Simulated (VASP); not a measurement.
Write the native input for VASP 6.6.1 that does the following.

```
Task                   : relaxation of the atoms
Functional             : PBE
Potentials or basis    : VASP PAW PBE potentials, release 64 (Ba_sv, Cs_sv)
Cutoff                 : 520 eV
k mesh                 : 4 × 4 × 4
Occupations            : fermi-dirac, width 0.05 eV
Spin                   : no spin polarisation
Dipole correction      : no
Further INCAR settings : ALGO = Normal; EDIFF = 1e-06; IBRION = 2; EDIFFG = -0.01; NSW = 60
```

The structure of CsBa3 lies in POSCAR:

```
CsBa3
1.0
    0.0000000000      5.2212840000      5.2212840000
    5.2212840000      0.0000000000      5.2212840000
    5.2212840000      5.2212840000      0.0000000000
Ba Cs
3 1
Direct
    0.5000000000      0.5000000000      0.5000000000
    0.7500000000      0.7500000000      0.7500000000
    0.2500000000      0.2500000000      0.2500000000
    0.0000000000      0.0000000000      0.0000000000
```

One way to write it, as run:

INCAR

```
PREC = Accurate
ENCUT = 520
EDIFF = 1E-6
ISMEAR = -1
SIGMA = 0.05
LREAL = F
LASPH = T
NELM = 80
ALGO = Normal
ISIF = 2
LWAVE = F
LCHARG = F
GGA = PE
IBRION = 2
NSW = 60
EDIFFG = -0.01
```

KPOINTS

```
regular mesh
0
Gamma
  4 4 4
```

Potentials or basis: VASP PAW PBE potentials, release 64 (Ba_sv, Cs_sv).

Launch:

```bash
$ cat potpaw_PBE.64/Ba_sv/POTCAR potpaw_PBE.64/Cs_sv/POTCAR > POTCAR
$ mpirun -np 1 vasp_std > vasp.out
```

It gave:

```
Pressure after relaxing : 0.1 GPa
Band gap on the k mesh  : zero (an odd number of electrons rules out a gap without spin polarisation)
```

Caveat: the relaxation stopped at its first step, so nothing moved; spin-orbit coupling is left out, which moves the levels of the heavy elements.

Wall time 89 s on 1 thread of Intel(R) Xeon(R) Processor (Emerald Rapids), on a shared host, peak memory 0.42 GiB.
